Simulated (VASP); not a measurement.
# Ta (Im-3m) in VASP: notebook

Runs on Ta. Level: PBEsol. Tasks: relaxation of cell and atoms, single point.

All numbers are computed with VASP 6.6.1; they aren't measurements. Logs are shortened: lines on timing, memory, paths and dates and some standing lists are left out, and cuts for length are marked.

## (1) The cell of the first run

Symmetry: Im-3m, No. 229, cubic system. Conventional cell: a = 3.303 Å, b = 3.303 Å, c = 3.303 Å, α = 90.00°, β = 90.00°, γ = 90.00°. Ta (site symmetry m-3m) has 14 Ta at 2.86 to 3.30 Å within 3.8 Å.

## (2) Relaxation of cell and atoms, PBEsol

File INCAR:

```
  ALGO = Normal
  EDIFF = 1E-7
  EDIFFG = -0.005
  ENCUT = 500
  GGA = PS
  GGA_COMPAT = False
  IBRION = 2
  ISIF = 3
  ISMEAR = -1
  LASPH = True
  LCHARG = False
  LREAL = False
  LWAVE = False
  NELM = 120
  NELMIN = 4
  NSW = 60
  PREC = Accurate
  SIGMA = 0.08
```

File KPOINTS:

```
k-points
0
Gamma
  18 18 18
```

File POSCAR:

```
Ta
1.0
   -1.6515748661      1.6515748661      1.6515748661
    1.6515748661     -1.6515748661      1.6515748661
    1.6515748661      1.6515748661     -1.6515748661
Ta
1
Direct
    0.0000000000      0.0000000000      0.0000000000
```

Potentials or basis: VASP PAW PBE potentials, release 64 (Ta_pv).

Started as:

```sh
$ cat potpaw_PBE.64/Ta_pv/POTCAR > POTCAR
$ mpirun -np 1 vasp_std > vasp.out
```

OUTCAR:

```text
EDIFF = 1E-7
   EDIFFG = -0.005
   ENCUT = 500
   GGA = PS
   IBRION = 2
   ISIF = 3
   ISMEAR = -1
   LASPH = True
   LREAL = False
   NELM = 120
   NELMIN = 4
   NSW = 60
   PREC = Accurate

 ion  position               nearest neighbor table
   1  0.000  0.000  0.000-

  LATTYP: Found a body centered cubic cell.
 ALAT       =     3.3031497322

  Lattice vectors:

 A1 = (  -1.6515748661,   1.6515748661,   1.6515748661)
 A2 = (   1.6515748661,  -1.6515748661,   1.6515748661)
 A3 = (   1.6515748661,   1.6515748661,  -1.6515748661)

Analysis of symmetry for initial positions (statically):
=====================================================================
 Subroutine PRICEL returns:
 Original cell was already a primitive cell.

 Routine SETGRP: Setting up the symmetry group for a
 body centered cubic supercell.

 Subroutine GETGRP returns: Found 48 space group operations
 (whereof 48 operations were pure point group operations)
 out of a pool of 48 trial point group operations.

The static configuration has the point symmetry O_h .

Analysis of symmetry for dynamics (positions and initial velocities):
=====================================================================
 Subroutine PRICEL returns:
 Original cell was already a primitive cell.

 Routine SETGRP: Setting up the symmetry group for a
 body centered cubic supercell.

 Subroutine GETGRP returns: Found 48 space group operations
 (whereof 48 operations were pure point group operations)
 out of a pool of 48 trial point group operations.

The dynamic configuration has the point symmetry O_h .

 Subroutine INISYM returns: Found 48 space group operations
 (whereof 48 operations are pure point group operations),
 and found     1 'primitive' translations

----------------------------------------------------------------------------------------

                                     Primitive cell

  volume of cell :      18.0200

  direct lattice vectors                    reciprocal lattice vectors
    -1.651574866  1.651574866  1.651574866     0.000000000  0.302741347  0.302741347
     1.651574866 -1.651574866  1.651574866     0.302741347  0.000000000  0.302741347
     1.651574866  1.651574866 -1.651574866     0.302741347  0.302741347  0.000000000

  length of vectors
     2.860611581  2.860611581  2.860611581     0.428140919  0.428140919  0.428140919

  position of ions in fractional coordinates (direct lattice)
     0.000000000  0.000000000  0.000000000

  ion indices of the primitive-cell ions
   primitive index   ion index
                 1           1

----------------------------------------------------------------------------------------

 KPOINTS: k-points

Automatic generation of k-mesh.
 Grid dimensions read from file:
 generate k-points for:   18   18   18

 Generating k-lattice:

  Cartesian coordinates                     Fractional coordinates (reciprocal lattice)
     0.000000000  0.016818964  0.016818964     0.055555556  0.000000000  0.000000000
     0.016818964  0.000000000  0.016818964     0.000000000  0.055555556  0.000000000
     0.016818964  0.016818964  0.000000000     0.000000000  0.000000000  0.055555556

  Length of vectors
     0.023785607  0.023785607  0.023785607

  Shift w.r.t. Gamma in fractional coordinates (k-lattice)
     0.000000000  0.000000000  0.000000000

 Subroutine IBZKPT returns following result:
 ===========================================

 Found    195 irreducible k-points:

 Following reciprocal coordinates:
            Coordinates               Weight
  0.000000  0.000000  0.000000      1.000000
  0.055556  0.000000  0.000000     12.000000
  0.111111  0.000000  0.000000     12.000000
  0.166667  0.000000  0.000000     12.000000
  0.222222  0.000000  0.000000     12.000000
  0.277778  0.000000  0.000000     12.000000
[... 16 lines left out ...]
  0.333333  0.111111  0.000000     48.000000
  0.388889  0.111111  0.000000     48.000000
 [... further k-points ...]
   k-points           NKPTS =    195   k-points in BZ     NKDIM =    195   number of bands    NBANDS=      9
   number of dos      NEDOS =    301   number of ions     NIONS =      1
   total plane-waves  NPLWV =  13824
   dimension x,y,z NGX =    24 NGY =   24 NGZ =   24
   dimension x,y,z NGXF=    48 NGYF=   48 NGZF=   48
   ions per type =               1
   NGX,Y,Z   is equivalent  to a cutoff of  13.95, 13.95, 13.95 a.u.
   NGXF,Y,Z  is equivalent  to a cutoff of  27.90, 27.90, 27.90 a.u.
 SYSTEM =  unknown system
   PREC   = accura    normal or accurate (medium, high low for compatibility)
   ISTART =      0    job   : 0-new  1-cont  2-samecut
   ICHARG =      2    charge: 1-file 2-atom 10-const
   ISPIN  =      1    spin polarized calculation?
   LNONCOLLINEAR =      F non collinear calculations
   LSORBIT =      F    spin-orbit coupling
   LASPH  =      T    aspherical Exc in radial PAW
   ENCUT  =  500.0 eV  36.75 Ry    6.06 a.u.   5.22  5.22  5.22*2*pi/ulx,y,z
   NELM   =    120;   NELMIN=  4; NELMDL= -5     # of ELM steps
   EDIFF  = 0.1E-06   stopping-criterion for ELM
   LREAL  =      F    real-space projection
   EDIFFG = -.5E-02   stopping-criterion for IOM
   NSW    =     60    number of steps for IOM
   IBRION =      2    ionic relax: 0-MD 1-quasi-New 2-CG
   NFREE  =      1    steps in history (QN), initial steepest desc. (CG)
   ISIF   =      3    stress and relaxation
   ISYM   =      2    0-nonsym 1-usesym 2-fastsym
   POTIM  = 0.5000    time-step for ionic-motion
   TEBEG  =    0.0;   TEEND  =   0.0 temperature during run
   PSTRESS=    0.0 pullay stress
   NELECT =      11.0000    total number of electrons
   NUPDOWN=      -1.0000    fix difference up-down
   EMIN   =  10.00;   EMAX   =-10.00  energy-range for DOS
   EFERMI =   0.00;   METHOD = LEGACY
   ISMEAR =    -1;   SIGMA  =   0.08  broadening in eV -4-tet -1-fermi 0-gaus
   EFERMI_NEDOS =   21; number of points for ismear=-14 and -15
   IALGO  =     38    algorithm
   IMIX   =      4    mixing-type and parameters
     AMIX     =   0.40;   BMIX     =  1.00
     AMIX_MAG =   1.60;   BMIX_MAG =  1.00
  volume/ion in A,a.u.               =      18.02       121.60
  Fermi-wavevector in a.u.,A,eV,Ry     =   1.388740  2.624337 26.240162  1.928597
  Thomas-Fermi vector in A             =   2.512837
   LORBIT       =      0    0 simple, 1 ext, 2 COOP (PROOUT), +10 PAW based schemes
   GGA     = PS    functional components
   LHFCALC =     F    Hartree Fock is set to
   AEXX    =    0.0000 exact exchange contribution
   IVDW    =     0    specifies the selected vdW correction
   LEPSILON=     F    determine dielectric tensor
   LRPA    =     F    only Hartree local field effects (RPA)
 conjugate gradient relaxation of ions
 non-spin polarized calculation
  energy-cutoff  :      500.00
  volume of cell :       18.02
 maximum number of plane-waves:       470
 NGX is ok and might be reduce to    24

--------------------------------------- Ionic step        1  -------------------------------------------

 number of electron      11.0000002 magnetization

 Free energy of the ion-electron system (eV)
  ---------------------------------------------------
  ext. energy  EPLUGINS =         0.00000000
  ---------------------------------------------------
  free energy    TOTEN  =       -12.56121520 eV

  energy without entropy =      -12.53389389  energy(sigma->0) =      -12.54755455

------------------------ aborting loop because EDIFF is reached ----------------------------------------

  FORCE on cell =-STRESS in cart. coord.  units (eV):
  Direction    XX          YY          ZZ          XY          YZ          ZX
  --------------------------------------------------------------------------------------
  -------------------------------------------------------------------------------------
  Total       -0.4301576     -0.4301576     -0.4301576      0.0000000      0.0000000      0.0000000
  in kB      -38.2457658    -38.2457658    -38.2457658      0.0000000      0.0000000      0.0000000
  external PRESSURE =     -38.2457658 kB  Pullay stress =       0.0000000 kB
[... 90 lines left out ...]
  energy  without entropy=      -12.5388066022  energy(sigma->0) =      -12.55207662

--------------------------------------- Ionic step        4  -------------------------------------------

 number of electron      11.0000002 magnetization

 Free energy of the ion-electron system (eV)
  ---------------------------------------------------
  ext. energy  EPLUGINS =         0.00000000
  ---------------------------------------------------
  free energy    TOTEN  =       -12.56534751 eV

  energy without entropy =      -12.53882323  energy(sigma->0) =      -12.55208537

 E-fermi :   5.4799     XC(G=0): -12.8241

 val. band max:        5.4656360964   @ k =   0.1111   0.0556   0.0556
 cond. band min:       5.4810636926   @ k =  -0.2778   0.3889   0.1111
 fundamental gap:      0.0154275963
 Fermi energy:         5.4799435238

 k-point     1 :       0.0000    0.0000    0.0000
  band No.  band energies     occupation
      1     -27.4753      2.00000
      2     -27.4753      2.00000
      3     -27.4753      2.00000
      4      -2.5288      2.00000
      5       6.1935      0.00027
      6       6.1935      0.00027
      7       6.1935      0.00027
      8       9.5304      0.00000
      9       9.5304      0.00000
[... 265 lines left out ...]
 k-point    24 :       0.3889    0.1111    0.0000
  band No.  band energies     occupation
      1     -28.6532      2.00000
      2     -27.9143      2.00000
      3     -27.5391      2.00000
      4       1.4067      2.00000
      5       3.9911      2.00000
      6       6.1964      0.00026
      7       9.2872      0.00000
      8      10.6196      0.00000
      9      13.5639      0.00000

 [... further k-points ...]

------------------------ aborting loop because EDIFF is reached ----------------------------------------

  FORCE on cell =-STRESS in cart. coord.  units (eV):
  Direction    XX          YY          ZZ          XY          YZ          ZX
  --------------------------------------------------------------------------------------
  -------------------------------------------------------------------------------------
  Total        0.0025664      0.0025664      0.0025664     -0.0000000      0.0000000     -0.0000000
  in kB        0.2325956      0.2325956      0.2325956     -0.0000000      0.0000000     -0.0000000
  external PRESSURE =       0.2325956 kB  Pullay stress =       0.0000000 kB
[... 16 lines left out ...]
  FREE ENERGIE OF THE ION-ELECTRON SYSTEM (eV)
  ---------------------------------------------------
  free  energy   TOTEN  =       -12.5653475125 eV

  energy  without entropy=      -12.5388232332  energy(sigma->0) =      -12.55208537

 reached required accuracy - stopping structural energy minimisation
```

Wall time 2.5 min (1 thread of Intel Xeon 8481C, shared host); peak memory 0.17 GiB.

What came out:

- Free energy: -12.5653 eV
- Relaxed volume: 17.68 Å³/atom
- Relaxed cell: a = 2.842 Å, b = 2.842 Å, c = 2.842 Å, α = 109.47°, β = 109.47°, γ = 109.47°
- Space group after relaxing (to 0.1 Å): Im-3m (No. 229)
- Energy gained by relaxing: 4.1 meV/atom
- Ionic steps: 4
- Pressure after relaxing: 0.0 GPa
- Band gap on the k mesh: zero (an odd number of electrons rules out a gap without spin polarisation)

The path:
```
step  energy change (eV)  largest force (eV/Å)  pressure (GPa)  volume (Å³)
   1              0.0000                0.0000           -3.82        18.02
   2              0.0185                0.0000            9.94        16.92
   3             -0.0041                0.0000           -0.06        17.68
   4             -0.0041                0.0000            0.02        17.68
```

Final structure:
```
Ta
1.0
    -1.64105    1.64105    1.64105
     1.64105   -1.64105    1.64105
     1.64105    1.64105   -1.64105
Ta
1
Cartesian
  1.6411 1.6411 1.6411
```

Levels at points of the mesh, in eV from the Fermi level:
```tsv
k point	band 3	band 4	band 5	band 6	band 7	band 8
(0.00, 0.00, 0.00)	-32.96	-8.01	0.71	0.71	0.71	4.05
(0.50, 0.00, 0.00)	-32.96	-4.48	-1.62	1.69	3.94	4.99
(0.50, 0.50, 0.50)	-33.83	-3.93	-3.93	6.99	6.99	6.99
```

Caveat: the PAW data sets were made with another functional, which shifts forces and pressure a little; spin-orbit coupling is left out, which moves the levels of the heavy elements.

## (3) Single point, PBEsol

This run uses another cell than the first one, of 17.66 Å³/atom.

File INCAR:

```
PREC = Accurate ; ENCUT = 500
EDIFF = 1E-6 ; ISMEAR = -1
SIGMA = 0.08 ; LREAL = False
LASPH = True ; NELM = 120
ALGO = Normal ; ISIF = 2
LWAVE = False ; LCHARG = False
GGA = PS ; NBANDS = 12
GGA_COMPAT = False
```

File KPOINTS:

```
Automatic mesh
0
Gamma
  18 18 18
```

File POSCAR:

```
Ta
1.0
   -1.6406492538      1.6406492538      1.6406492538
    1.6406492538     -1.6406492538      1.6406492538
    1.6406492538      1.6406492538     -1.6406492538
Ta
1
Direct
    0.0000000000      0.0000000000      0.0000000000
```

Potentials or basis: VASP PAW PBE potentials, release 64 (Ta_pv).

Started as:

```sh
$ cat potpaw_PBE.64/Ta_pv/POTCAR > POTCAR
$ mpirun -np 1 vasp_std > vasp.out
```

It took 20 s on 1 thread of Intel Xeon 8481C, shared host; peak memory 0.17 GiB.

Results (log left out):

```
Free energy            : -12.5652 eV
Pressure               : 0.2 GPa
Band gap on the k mesh : zero (an odd number of electrons rules out a gap without spin polarisation)
```

Levels at points of the mesh, in eV from the Fermi level:
```csv
k point,band 3,band 4,band 5,band 6,band 7,band 8
"(0.00, 0.00, 0.00)",-32.95,-8.01,0.71,0.71,0.71,4.05
"(0.50, 0.00, 0.00)",-32.96,-4.48,-1.62,1.69,3.95,5.00
"(0.50, 0.50, 0.50)",-33.83,-3.94,-3.94,7.00,7.00,7.00
```

Caveat: the PAW data sets were made with another functional, which shifts forces and pressure a little; spin-orbit coupling is left out, which moves the levels of the heavy elements.
